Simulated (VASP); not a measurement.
Here is a VASP 6.6.1 calculation.

INCAR

```
SYSTEM = Nb
ALGO = Normal
EDIFF = 1E-7
ENCUT = 520
GGA = PE
ISIF = 2
ISMEAR = -1
LASPH = .True.
LCHARG = .False.
LREAL = .False.
LWAVE = .False.
NBANDS = 20
NELM = 100
PREC = Accurate
SIGMA = 0.08
```

Contents of KPOINTS:

```
k-points
0
Gamma
  11 11 11
  0 0 0
```

The input POSCAR:

```
Nb
1.0
    0.0000000000      2.9562596058      2.9562596058
    2.9562596058      0.0000000000      2.9562596058
    2.9562596058      2.9562596058      0.0000000000
Nb
2
Direct
    0.0000000000      0.0000000000      0.0000000000
    0.2500000000      0.2500000000      0.2500000000
```

Potentials or basis: VASP PAW PBE potentials, release 64 (Nb_sv).

Run with:

```sh
$ cat potpaw_PBE.64/Nb_sv/POTCAR > POTCAR
$ mpirun -np 1 vasp_std > vasp.out
```

(1) Estimate the band gap on the k mesh.

(2) Estimate the pressure.

Answers

(1) zero (bands 13 and 14 overlap by 1.02 eV).

(2) 0.0 GPa.

Run time: the PBE single point behind this (2 atoms in its input) needed 21 s on one MPI rank of Intel Xeon 6975P-C (Granite Rapids). The host was shared with other jobs.
